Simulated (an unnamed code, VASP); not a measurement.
VH6 in VASP and in the unnamed code

```
V H
1.0
     3.81515    0.00000    0.00000
     0.00000    3.81515    0.00000
     0.00000    0.00000    3.81515
V H
1 6
Direct
  0.00000 0.00000 0.00000
  0.50000 0.50000 0.20700
  0.50000 0.50000 0.79300
  0.20700 0.50000 0.50000
  0.79300 0.50000 0.50000
  0.50000 0.20700 0.50000
  0.50000 0.79300 0.50000
```

Change from the starting cell: species swapped into the PrB6 type (Pm-3m, No. 221).

Alike in both runs: task relaxation of cell and atoms; functional PBE; k mesh 4 × 4 × 4; occupations gaussian, width 0.1 eV; collinear spin.

|  | VASP | unnamed code |
| --- | --- | --- |
| version | VASP 6.6.1 | unnamed code |
| potentials or method | VASP PAW PBE potentials, release 64 (V_sv, H), cutoff 600 eV | scalar-relativistic, plane waves, PAW |
| valence electrons in the cell | 19 | 19 |

|  | VASP | unnamed code | unnamed code less VASP |
| --- | --- | --- | --- |
| gap on the k mesh at the Fermi level, each at its own relaxed structure (eV) | none | none | - |
| net moment per atom (μB) | 0.01 | 0.58 | +0.568 |
| size of the moment on the site where the two differ most (μB) | 0.08 | 3.05 | +2.970 |
| relaxed volume (Å³/atom) | 4.62 | 6.77 | +2.147 |
| relaxed length of the cell vector where the two differ most in proportion (Å) | 3.187 | 3.619 | +0.4321 |

The net moments are unlike, so the other rows may belong to different states. Site moments also hang on the region over which each program counts them. A gap of «none» marks a metal or a gap that the smearing closes.

The k mesh is coarse, so the values compare programs but aren't converged. Noted on VASP's run: the volume moved by over 15 %.

Cost of the runs:

|  | VASP | unnamed code |
| --- | --- | --- |
| wall time | not given | 16 s |
| run on | 1 core | 1 thread |
| processor | Intel Xeon 8259CL | Intel Xeon at 2.7 GHz |
| launch command | `mpirun -np 1 vasp_std > vasp.out` | `dft run input.yaml --threads 1 --pin off --max-ram 2560MiB --backend cpu --events-out ev --progress --plain --runs-dir out` |

Each run was timed once on a shared host, so it is rough. The unnamed code's time covers its whole relaxation, of 10 steps. The unnamed code was a development build. These times show the scale of the cost.
